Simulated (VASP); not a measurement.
# Zn (Immm) in VASP: a series of runs

Zn is run at these levels: PBE; tasks: single point.

All numbers are computed with VASP 6.6.1; they aren't measurements. Logs are shortened: lines on timing, memory, paths and dates and some standing lists are left out, and cuts for length are marked.

## Step 1: The cell of the first run

Symmetry: Immm, No. 71, orthorhombic system. Conventional cell: a = 2.584 Å, b = 2.972 Å, c = 3.745 Å, α = 90.00°, β = 90.00°, γ = 90.00°. Zn (site symmetry mmm) has 12 Zn at 2.58 to 2.97 Å within 3.4 Å.

## Step 2: Single point, PBE (engineering shear strain xy -0.1400, normal strain along z -0.0467)

File INCAR:

```
SYSTEM = Zn
PREC = Accurate ; ENCUT = 520
EDIFF = 1E-6 ; ISMEAR = 0
SIGMA = 0.15 ; LREAL = .False.
LASPH = .True. ; NELM = 100
ALGO = Fast ; ISIF = 2
LWAVE = .False. ; LCHARG = .False.
GGA = PE ; NBANDS = 12
```

File KPOINTS:

```
regular mesh
0
Gamma
  20 20 20
  0 0 0
```

File POSCAR:

```
Zn
1.0
   -0.1375037539      1.9643393415      1.8726046943
    1.9643393415     -0.1375037539      1.8726046943
    1.8268355876      1.8268355876      0.0000000000
Zn
1
Direct
    0.0000000000      0.0000000000      0.0000000000
```

Potentials or basis: VASP PAW PBE potentials, release 64 (Zn).

Launch:

```bash
> cat potpaw_PBE.64/Zn/POTCAR > POTCAR
> mpirun -np 1 vasp_std > vasp.out
```

OUTCAR:

```text
SYSTEM = Zn
   PREC = Accurate
   ENCUT = 520
   EDIFF = 1E-6
   ISMEAR = 0
   LREAL = .False.
   LASPH = .True.
   NELM = 100
   ISIF = 2
   GGA = PE

 ion  position               nearest neighbor table
   1  0.000  0.000  0.000-

  LATTYP: Found a body centered orthorhombic cell.
 ALAT       =     2.5835356642
 B/A-ratio  =     1.1505376344
 C/A-ratio  =     1.4496449345

  Lattice vectors:

 A1 = (   0.1375037539,  -1.9643393415,  -1.8726046943)
 A2 = (  -0.1375037539,   1.9643393415,  -1.8726046943)
 A3 = (   1.9643393415,  -0.1375037539,   1.8726046943)

Analysis of symmetry for initial positions (statically):
=====================================================================
 Subroutine PRICEL returns:
 Original cell was already a primitive cell.

 Routine SETGRP: Setting up the symmetry group for a
 body centered orthorhombic supercell.

 Subroutine GETGRP returns: Found  8 space group operations
 (whereof  8 operations were pure point group operations)
 out of a pool of  8 trial point group operations.

The static configuration has the point symmetry D_2h.

Analysis of symmetry for dynamics (positions and initial velocities):
=====================================================================
 Subroutine PRICEL returns:
 Original cell was already a primitive cell.

 Routine SETGRP: Setting up the symmetry group for a
 body centered orthorhombic supercell.

 Subroutine GETGRP returns: Found  8 space group operations
 (whereof  8 operations were pure point group operations)
 out of a pool of  8 trial point group operations.

The dynamic configuration has the point symmetry D_2h.

 Subroutine INISYM returns: Found  8 space group operations
 (whereof  8 operations are pure point group operations),
 and found     1 'primitive' translations

----------------------------------------------------------------------------------------

                                     Primitive cell

  volume of cell :      14.3806

  direct lattice vectors                    reciprocal lattice vectors
    -0.137503754  1.964339341  1.872604694    -0.237886454  0.237886454  0.267007768
     1.964339341 -0.137503754  1.872604694     0.237886454 -0.237886454  0.267007768
     1.826835588  1.826835588  0.000000000     0.273697318  0.273697318 -0.267007768

  length of vectors
     2.717385632  2.717385632  2.583535664     0.429503292  0.429503292  0.470227170

  position of ions in fractional coordinates (direct lattice)
     0.000000000  0.000000000  0.000000000

  ion indices of the primitive-cell ions
   primitive index   ion index
                 1           1

----------------------------------------------------------------------------------------

 KPOINTS: regular mesh

Automatic generation of k-mesh.
 Grid dimensions read from file:
 generate k-points for:   20   20   20

 Generating k-lattice:

  Cartesian coordinates                     Fractional coordinates (reciprocal lattice)
    -0.011894323  0.011894323  0.013350388     0.050000000  0.000000000  0.000000000
     0.011894323 -0.011894323  0.013350388     0.000000000  0.050000000  0.000000000
     0.013684866  0.013684866 -0.013350388     0.000000000  0.000000000  0.050000000

  Length of vectors
     0.021475165  0.021475165  0.023511359

  Shift w.r.t. Gamma in fractional coordinates (k-lattice)
     0.000000000  0.000000000  0.000000000

 Subroutine IBZKPT returns following result:
 ===========================================

 Found   1166 irreducible k-points:

 Following reciprocal coordinates:
            Coordinates               Weight
  0.000000  0.000000  0.000000      1.000000
  0.050000  0.000000  0.000000      4.000000
  0.100000  0.000000  0.000000      4.000000
  0.150000 -0.000000  0.000000      4.000000
  0.200000  0.000000  0.000000      4.000000
  0.250000  0.000000  0.000000      4.000000
[... 16 lines left out ...]
 -0.400000  0.050000  0.000000      4.000000
 -0.350000  0.050000  0.000000      4.000000
 [... further k-points ...]
   k-points           NKPTS =   1166   k-points in BZ     NKDIM =   1166   number of bands    NBANDS=     12
   number of dos      NEDOS =    301   number of ions     NIONS =      1
   total plane-waves  NPLWV =   8000
   dimension x,y,z NGX =    20 NGY =   20 NGZ =   20
   dimension x,y,z NGXF=    40 NGYF=   40 NGZF=   40
   ions per type =               1
   NGX,Y,Z   is equivalent  to a cutoff of  12.24, 12.24, 12.87 a.u.
   NGXF,Y,Z  is equivalent  to a cutoff of  24.47, 24.47, 25.74 a.u.
 SYSTEM =  Zn
   PREC   = accura    normal or accurate (medium, high low for compatibility)
   ISTART =      0    job   : 0-new  1-cont  2-samecut
   ICHARG =      2    charge: 1-file 2-atom 10-const
   ISPIN  =      1    spin polarized calculation?
   LNONCOLLINEAR =      F non collinear calculations
   LSORBIT =      F    spin-orbit coupling
   LASPH  =      T    aspherical Exc in radial PAW
   ENCUT  =  520.0 eV  38.22 Ry    6.18 a.u.   5.05  5.05  4.80*2*pi/ulx,y,z
   NELM   =    100;   NELMIN=  2; NELMDL= -5     # of ELM steps
   EDIFF  = 0.1E-05   stopping-criterion for ELM
   LREAL  =      F    real-space projection
   EDIFFG = 0.1E-04   stopping-criterion for IOM
   NSW    =      0    number of steps for IOM
   IBRION =     -1    ionic relax: 0-MD 1-quasi-New 2-CG
   NFREE  =      0    steps in history (QN), initial steepest desc. (CG)
   ISIF   =      2    stress and relaxation
   ISYM   =      2    0-nonsym 1-usesym 2-fastsym
   POTIM  = 0.5000    time-step for ionic-motion
   TEBEG  =    0.0;   TEEND  =   0.0 temperature during run
   PSTRESS=    0.0 pullay stress
   NELECT =      12.0000    total number of electrons
   NUPDOWN=      -1.0000    fix difference up-down
   EMIN   =  10.00;   EMAX   =-10.00  energy-range for DOS
   EFERMI =   0.00;   METHOD = LEGACY
   ISMEAR =     0;   SIGMA  =   0.15  broadening in eV -4-tet -1-fermi 0-gaus
   EFERMI_NEDOS =   21; number of points for ismear=-14 and -15
   IALGO  =     68    algorithm
   IMIX   =      4    mixing-type and parameters
     AMIX     =   0.40;   BMIX     =  1.00
     AMIX_MAG =   1.60;   BMIX_MAG =  1.00
  volume/ion in A,a.u.               =      14.38        97.04
  Fermi-wavevector in a.u.,A,eV,Ry     =   1.541263  2.912564 32.320507  2.375490
  Thomas-Fermi vector in A             =   2.647233
   LORBIT       =      0    0 simple, 1 ext, 2 COOP (PROOUT), +10 PAW based schemes
   GGA     = PE    functional components
   LHFCALC =     F    Hartree Fock is set to
   AEXX    =    0.0000 exact exchange contribution
   IVDW    =     0    specifies the selected vdW correction
   LEPSILON=     F    determine dielectric tensor
   LRPA    =     F    only Hartree local field effects (RPA)
 non-spin polarized calculation
 RMM-DIIS sequential band-by-band and
 Gauss-broadening in eV      SIGMA  =   0.15
  energy-cutoff  :      520.00
  volume of cell :       14.38
 maximum number of plane-waves:       402
   NGX = 11   NGY = 11   NGZ =  9

 number of electron      12.0000007 magnetization

 Free energy of the ion-electron system (eV)
  ---------------------------------------------------
  ext. energy  EPLUGINS =         0.00000000
  ---------------------------------------------------
  free energy    TOTEN  =        -1.07386720 eV

  energy without entropy =       -1.07051888  energy(sigma->0) =       -1.07219304

 E-fermi :   3.4642     XC(G=0): -11.8504

 val. band max:        3.4469130574   @ k =  -0.4000   0.4500   0.1000
 cond. band min:       3.4652502048   @ k =  -0.4500   0.3000   0.0000
 fundamental gap:      0.0183371473
 Fermi energy:         3.4642127826

 k-point     1 :       0.0000    0.0000    0.0000
  band No.  band energies     occupation
      1      -7.3253      2.00000
      2      -4.5423      2.00000
      3      -4.3625      2.00000
      4      -4.1515      2.00000
      5      -3.9216      2.00000
      6      -3.8043      2.00000
      7      19.8427      0.00000
      8      20.0769      0.00000
      9      22.7963      0.00000
     10      24.2718      0.00000
     11      25.4833      0.00000
     12      25.7172      0.00000

 k-point     2 :       0.0500    0.0000    0.0000
  band No.  band energies     occupation
      1      -7.2545      2.00000
      2      -4.5383      2.00000
      3      -4.3651      2.00000
      4      -4.1443      2.00000
      5      -3.9204      2.00000
      6      -3.8073      2.00000
      7      18.5497      0.00000
      8      19.9360      0.00000
      9      23.4659      0.00000
     10      25.0394      0.00000
     11      25.3211      0.00000
     12      25.6073      0.00000

 k-point     3 :       0.1000    0.0000    0.0000
  band No.  band energies     occupation
      1      -7.0449      2.00000
      2      -4.5262      2.00000
      3      -4.3711      2.00000
      4      -4.1267      2.00000
      5      -3.9133      2.00000
      6      -3.8151      2.00000
      7      16.2866      0.00000
      8      19.8739      0.00000
      9      23.9192      0.00000
     10      24.5784      0.00000
     11      25.2586      0.00000
     12      27.6293      0.00000
[... 286 lines left out ...]
 k-point    23 :      -0.4000    0.0500    0.0000
  band No.  band energies     occupation
      1      -5.2176      2.00000
      2      -4.4210      2.00000
      3      -4.1563      2.00000
      4      -3.7940      2.00000
      5      -3.5802      2.00000
      6      -1.7320      2.00000
      7       3.5827      0.26409
      8      18.3591      0.00000
      9      21.2415      0.00000
     10      22.7008      0.00000
     11      25.1206      0.00000
     12      25.8434      0.00000

 k-point    24 :      -0.3500    0.0500    0.0000
  band No.  band energies     occupation
      1      -5.2543      2.00000
      2      -4.4125      2.00000
      3      -4.1420      2.00000
      4      -3.8212      2.00000
      5      -3.6411      2.00000
      6      -2.7658      2.00000
      7       5.3168      0.00000
      8      17.9791      0.00000
      9      21.7845      0.00000
     10      23.1241      0.00000
     11      25.2557      0.00000
     12      26.2111      0.00000

 [... further k-points ...]

------------------------ aborting loop because EDIFF is reached ----------------------------------------

  FORCE on cell =-STRESS in cart. coord.  units (eV):
  Direction    XX          YY          ZZ          XY          YZ          ZX
  --------------------------------------------------------------------------------------
  -------------------------------------------------------------------------------------
  Total        0.4754714      0.4754714      0.4836075      0.0122087      0.0000000      0.0000000
  in kB       52.9735555     52.9735555     53.8800158      1.3602060      0.0000000      0.0000000
  external PRESSURE =      53.2757089 kB  Pullay stress =       0.0000000 kB

 VOLUME and BASIS-vectors are now :
 -----------------------------------------------------------------------------
  energy-cutoff  :      520.00
  volume of cell :       14.38
      direct lattice vectors                 reciprocal lattice vectors
    -0.137503754  1.964339341  1.872604694    -0.237886454  0.237886454  0.267007768
     1.964339341 -0.137503754  1.872604694     0.237886454 -0.237886454  0.267007768
     1.826835588  1.826835588  0.000000000     0.273697318  0.273697318 -0.267007768

 POSITION                                       TOTAL-FORCE (eV/Angst)
 -----------------------------------------------------------------------------------
      0.00000      0.00000      0.00000        -0.000000      0.000000      0.000000
 -----------------------------------------------------------------------------------
    total drift:                                0.000000     -0.000000      0.000000

  FREE ENERGIE OF THE ION-ELECTRON SYSTEM (eV)
  ---------------------------------------------------
  free  energy   TOTEN  =        -1.0738672030 eV

  energy  without entropy=       -1.0705188776  energy(sigma->0) =       -1.07219304
```

It took 66 s on 1 thread of Intel Xeon 6975P-C (Granite Rapids), shared host; peak memory 0.29 GiB.

Results:

- Free energy: -1.0739 eV
- Pressure: 5.3 GPa
- Band gap on the k mesh: zero (bands 6 and 7 overlap by 4.08 eV)

Caveat: the cell differs from its parent crystal (engineering shear strain xy -0.1400, normal strain along z -0.0467); the cell stands under pressure.

## Step 3: Single point, PBE (engineering shear strain xy -0.0933, normal strain along z -0.0467)

File INCAR:

```
  PREC = Accurate
  ENCUT = 520
  EDIFF = 1E-6
  ISMEAR = 0
  SIGMA = 0.15
  LREAL = False
  LASPH = True
  NELM = 80
  ALGO = Fast
  ISIF = 2
  LWAVE = False
  LCHARG = False
  GGA = PE
  NBANDS = 12
```

File KPOINTS:

```
regular mesh
0
Gamma
  20 20 20
```

File POSCAR:

```
Zn
1.0
   -0.0916364303      1.9643393415      1.8726046943
    1.9643393415     -0.0916364303      1.8726046943
    1.8727029112      1.8727029112      0.0000000000
Zn
1
Direct
    0.0000000000      0.0000000000      0.0000000000
```

Potentials or basis: VASP PAW PBE potentials, release 64 (Zn).

Launch:

```bash
> cat potpaw_PBE.64/Zn/POTCAR > POTCAR
> mpirun -np 1 vasp_std > vasp.out
```

OUTCAR:

```text
PREC = Accurate
   ENCUT = 520
   EDIFF = 1E-6
   ISMEAR = 0
   LREAL = False
   LASPH = True
   NELM = 80
   ISIF = 2
   GGA = PE

 ion  position               nearest neighbor table
   1  0.000  0.000  0.000-

  LATTYP: Found a body centered orthorhombic cell.
 ALAT       =     2.6484018553
 B/A-ratio  =     1.0978654220
 C/A-ratio  =     1.4141393917

  Lattice vectors:

 A1 = (   0.0916364303,  -1.9643393415,  -1.8726046943)
 A2 = (  -0.0916364303,   1.9643393415,  -1.8726046943)
[... 539 lines left out ...]
     11      24.3493      0.00000
     12      25.6207      0.00000

 [... further k-points ...]

------------------------ aborting loop because EDIFF is reached ----------------------------------------

  FORCE on cell =-STRESS in cart. coord.  units (eV):
  Direction    XX          YY          ZZ          XY          YZ          ZX
  --------------------------------------------------------------------------------------
  -------------------------------------------------------------------------------------
  Total        0.3754929      0.3754929      0.5010862      0.0093978      0.0000000      0.0000000
  in kB       41.7204818     41.7204818     55.6749789      1.0441801      0.0000000      0.0000000
  external PRESSURE =      46.3719808 kB  Pullay stress =       0.0000000 kB

 VOLUME and BASIS-vectors are now :
 -----------------------------------------------------------------------------
  energy-cutoff  :      520.00
  volume of cell :       14.42
      direct lattice vectors                 reciprocal lattice vectors
    -0.091636430  1.964339341  1.872604694    -0.243193527  0.243193527  0.267007768
     1.964339341 -0.091636430  1.872604694     0.243193527 -0.243193527  0.267007768
     1.872702911  1.872702911  0.000000000     0.266993764  0.266993764 -0.267007768

 POSITION                                       TOTAL-FORCE (eV/Angst)
 -----------------------------------------------------------------------------------
      0.00000      0.00000      0.00000         0.000000      0.000000      0.000000
 -----------------------------------------------------------------------------------
    total drift:                                0.000000      0.000000      0.000000

  FREE ENERGIE OF THE ION-ELECTRON SYSTEM (eV)
  ---------------------------------------------------
  free  energy   TOTEN  =        -1.0761159822 eV

  energy  without entropy=       -1.0735699296  energy(sigma->0) =       -1.07484296
```

OSZICAR:

```text
N       E                     dE             d eps       ncg     rms          rms(c)
DAV:   1     0.420456885424E+02    0.42046E+02   -0.65694E+03 29080   0.160E+03
DAV:   2     0.225847654788E-01   -0.42023E+02   -0.39530E+02 29052   0.215E+02
DAV:   3    -0.118772968391E+01   -0.12103E+01   -0.12084E+01 32468   0.363E+01
DAV:   4    -0.119030850210E+01   -0.25788E-02   -0.25787E-02 30796   0.161E+00
DAV:   5    -0.119031032166E+01   -0.18196E-05   -0.18195E-05 32288   0.415E-02    0.316E+00
RMM:   6    -0.108402247507E+01    0.10629E+00   -0.25475E-01 34313   0.682E+00    0.239E+00
RMM:   7    -0.107899281746E+01    0.50297E-02   -0.80164E-03 35538   0.135E+00    0.117E+00
RMM:   8    -0.107614085211E+01    0.28520E-02   -0.18145E-03 33112   0.431E-01    0.597E-02
RMM:   9    -0.107613384298E+01    0.70091E-05   -0.46748E-04 36414   0.338E-01    0.690E-02
RMM:  10    -0.107611546136E+01    0.18382E-04   -0.57470E-05 36094   0.931E-02    0.635E-03
RMM:  11    -0.107611598222E+01   -0.52086E-06   -0.37118E-06 29012   0.233E-02
   1 F= -.10761160E+01 E0= -.10748430E+01  d E =-.254605E-02
```

stdout:

```text
POSCAR found type information on POSCAR Zn
 POSCAR found :  1 types and       1 ions
 scaLAPACK will be used
 LDA part: xc-table for (Slater+PW92), standard interpolation
 POSCAR, INCAR and KPOINTS ok, starting setup
 FFT: planning ... GRIDC
 FFT: planning ... GRID_SOFT
 FFT: planning ... GRID
 WAVECAR not read
 entering main loop
WARNING in EDDRMM: call to ZHEGV failed, returncode =   6  3     12
WARNING in EDDRMM: call to ZHEGV failed, returncode =   6  3     11
WARNING in EDDRMM: call to ZHEGV failed, returncode =   8  4     11
WARNING in EDDRMM: call to ZHEGV failed, returncode =   8  4     11
```

It took 63 s on 1 thread of Intel Xeon 6975P-C (Granite Rapids), shared host; peak memory 0.29 GiB.

Results:

| Item | Value |
| --- | --- |
| Free energy | -1.0761 eV |
| Pressure | 4.6 GPa |
| Band gap on the k mesh | zero (bands 6 and 7 overlap by 3.80 eV) |

Caveat: the cell differs from its parent crystal (engineering shear strain xy -0.0933, normal strain along z -0.0467); the cell stands under pressure.
